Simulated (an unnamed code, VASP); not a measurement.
CrTeS in VASP and in the unnamed code

```
Cr S Te
1.0
     3.27230    0.00000    0.00000
    -1.63615    2.83389    0.00000
     0.00000    0.00000   30.55023
Cr S Te
1 1 1
Direct
  0.33333 0.66667 0.29946
  0.66667 0.33333 0.34358
  0.66667 0.33333 0.24074
```

Alike in both runs: task single point; functional LDA; k mesh 6 × 6 × 1; no spin polarisation.

|  | VASP | unnamed code |
| --- | --- | --- |
| version | VASP 6.6.1 | unnamed code |
| potentials or method | VASP PAW LDA potentials, release 64 (Cr_pv, S, Te) | plane waves |
| plane-wave cutoff (eV) | 400 | 420 |
| occupations | gaussian, width 0.01 eV | fixed |
| valence electrons in the cell | 24 | 36 |

```tsv
	VASP	unnamed code	unnamed code less VASP
gap on the k mesh at the Fermi level (eV)	0.20	0.20	-0.002
rms of the force components (eV/Å)	0.188	0.190	+0.0022
```

LDA's correlation is that of Perdew and Zunger in VASP and of Perdew and Wang (1992) in the unnamed code. Atom by atom the forces differ by 0.008 eV/Å (rms over components). VASP's potentials hold 24 valence electrons a cell and the unnamed code's 36, so a difference there can come from the potentials and not from the codes.

Spin-orbit coupling is off throughout.

Run times:

|  | VASP | unnamed code |
| --- | --- | --- |
| wall time | not given | 3.5 s |
| run on | 1 core | 4 threads |
| processor | Intel Xeon 8481C | Arm Neoverse V1 |
| launch command | `mpirun -np 1 vasp_std > vasp.out` | `dft run input.yaml --threads 4 --pin off --max-ram 4608MiB --backend cpu --events-out ev --progress --plain --runs-dir out` |

Each run was timed once on a host shared with other jobs, which can slow it. A time includes anything else that the run computed. The unnamed code was a development build. These times show the scale of the cost.
